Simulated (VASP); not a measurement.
H, 3 atoms in the cell. Symmetry: Pm-3m, No. 221, cubic system. Conventional cell: a = 4.621 Å, b = 4.621 Å, c = 4.621 Å, α = 90.00°, β = 90.00°, γ = 90.00°. Within 4.3 Å of H (site symmetry 4/mmm) lie 8 H at 3.27 Å. 

| Quantity | Value |
| --- | --- |
| Program | VASP 6.6.1 |
| Task | single point |
| Functional | PBEsol |
| Potentials or basis | VASP PAW PBE potentials, release 64 (H) |
| Cutoff | 500 eV |
| k mesh | 4 × 4 × 4 |
| Occupations | methfessel-paxton, width 0.1 eV |
| Spin | no spin polarisation |
| Dipole correction | no |
| Further INCAR settings | ALGO = Normal; EDIFF = 1e-06; NBANDS = 8 |

Potentials or basis: VASP PAW PBE potentials, release 64 (H).

The run is started by

```bash
$ cat potpaw_PBE.64/H/POTCAR > POTCAR
$ mpirun -np 1 vasp_std > vasp.out
```

Hardware: 1 thread of AMD EPYC 7R43 64-Core Processor (Zen 3), with other jobs on the host.

Q: Estimate the wall time of this run.

A: It took 13 s on 1 thread of AMD EPYC 7R43 64-Core Processor (Zen 3), on a shared host, peak memory 0.15 GiB. Counts: scf iterations 11, k points 10.
